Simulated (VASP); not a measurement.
Runs of VASP 6.6.1 on C. Symmetry: P6_3mc, No. 186, hexagonal system. The conventional cell has a = 2.470 Å, b = 2.470 Å, c = 6.790 Å, α = 90.00°, β = 90.00°, γ = 120.00°. C (site symmetry 3m) has 3 C at 1.43 Å within 1.9 Å. Within 1.9 Å of C (site symmetry 3m) lie 3 C at 1.43 Å. 

| level | cutoff (eV) | pressure (GPa) | largest force (eV/Å) |
| --- | --- | --- | --- |
| revPBE | 600 | 2.5 | 0.56 |
| PBE | 600 | (a) | 0.57 |
| r2SCAN | 660 | -4.5 | 0.59 |
| BLYP | 600 | 2.2 | 0.58 |

Alike in all rows: task single point; potentials or basis VASP PAW PBE potentials, release 64 (C); no spin polarisation; cell as given; k mesh 10 × 10 × 3; smearing fermi-dirac 0.1 eV.

Task: Fill in the values left out.

Result: (a) -0.4.

Caveats: this functional lacks dispersion, which binds layers or chains, so the pressure and a relaxed spacing across them are unreliable (at least some runs); the PAW data sets were made with another functional, which shifts forces and pressure a little (at least some runs); the stress differs along the axes, from -7 to 1 GPa (at least some runs).

Wall-clock times with 4 atoms in the input: revPBE single point, 9.7 s; PBE single point, 18 s; BLYP single point, 36 s; r2SCAN single point, 75 s. They ran on one MPI rank of Intel Xeon (Emerald Rapids) or Intel Xeon 8481C. The times give a sense of scale, and aren't a controlled comparison. The hosts were shared with other jobs, which can slow a run.
